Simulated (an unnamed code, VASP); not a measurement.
# Two plane-wave programs on YZr2

```
Y Zr
1.0
     7.74255    0.00000    0.00000
     0.00000    7.74255    0.00000
     0.00000    0.00000    3.04580
Y Zr
2 4
Direct
  0.00000 0.00000 0.00000
  0.50000 0.50000 0.50000
  0.26272 0.26272 0.00000
  0.23728 0.76272 0.50000
  0.73728 0.73728 0.00000
  0.76272 0.23728 0.50000
```

Alike in both runs: functional PBE; k mesh 4 × 4 × 6; occupations gaussian, width 0.1 eV; no spin polarisation.

The unnamed code relaxed the structure, and its values are those at the end. VASP's run is a single point on that final structure, the one shown.

```csv
,VASP,unnamed code
version,VASP 6.6.1,unnamed code
potentials or method,"VASP PAW PBE potentials, release 64 (Y_sv, Zr_sv)","scalar-relativistic, plane waves, PAW"
plane-wave cutoff (eV),520,420
valence electrons in the cell,70,70
```

VASP gave:

- gap on the k mesh at the Fermi level (eV): none
- pressure (GPa): -0.1
- rms of the force components (eV/Å): 0.004

Q: Estimate the unnamed code's values.

A: gap on the k mesh at the Fermi level (eV): none; pressure (GPa): 0.0; rms of the force components (eV/Å): 0.002.

A gap of «none» marks a metal or a gap that the smearing closes.

Time and hardware:

|  | unnamed code | VASP |
| --- | --- | --- |
| wall time | 159 s | not given |
| run on | 1 thread | 1 core |
| processor | Arm Neoverse V1 | Intel Xeon Platinum 8488C (Sapphire Rapids) |
| launch command | `dft run input.yaml --threads 1 --pin off --max-ram 2560MiB --backend cpu --events-out ev --progress --plain --runs-dir out` | `mpirun -np 1 vasp_std > vasp.out` |

Each time is that of a single run on a shared host, so it is rough. The unnamed code's time covers its whole relaxation, of 16 steps. The unnamed code was a development build.
